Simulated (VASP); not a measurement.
Crystal: In.

```
In
1.0
    -1.61906    1.66124    2.52477
     1.66124   -1.61906    2.52477
     1.56693    1.56693   -2.49705
In
1
Direct
  0.00000 0.00000 0.00000
```

Base run:

- Program: VASP 6.6.1
- Functional: r2SCAN
- Potentials or basis: VASP PAW PBE potentials, release 64 (In_d)
- Cutoff: 520 eV
- k mesh: 11 × 11 × 14
- Occupations: gaussian, width 0.1 eV
- Spin: no spin polarisation

Its results: band gap on the k mesh zero (an odd number of electrons rules out a gap without spin polarisation); pressure 0.1 GPa.

**Question.** After a change of settings the same cell gave: band gap on the k mesh zero (an odd number of electrons rules out a gap without spin polarisation); pressure 1.3 GPa. Which change was it?
A. occupations from gaussian, width 0.1 eV to gaussian, width 0.03 eV
B. occupations from gaussian, width 0.1 eV to fermi-dirac, width 0.6 eV
C. occupations from gaussian, width 0.1 eV to fermi-dirac, width 1 eV; further incar settings from ALGO = Normal; EDIFF = 1e-06; NBANDS = 12 to ALGO = Normal; EDIFF = 1e-07; NBANDS = 12

**Answer.** B.

Caveats: the PAW data sets were made with another functional, which shifts forces and pressure a little; spin-orbit coupling is left out, which moves the levels of the heavy elements; so wide a smearing shifts energies and pressures (at least some runs).

Run times: 5 timed runs behind this (r2SCAN single point) took 6.2 to 7.7 min of wall time each (median 6.9 min), on one MPI rank of Intel Xeon Platinum 8488C (Sapphire Rapids). Launch command: `mpirun -np 1 vasp_std > vasp.out`. The hosts were shared with other jobs, which can slow a run.
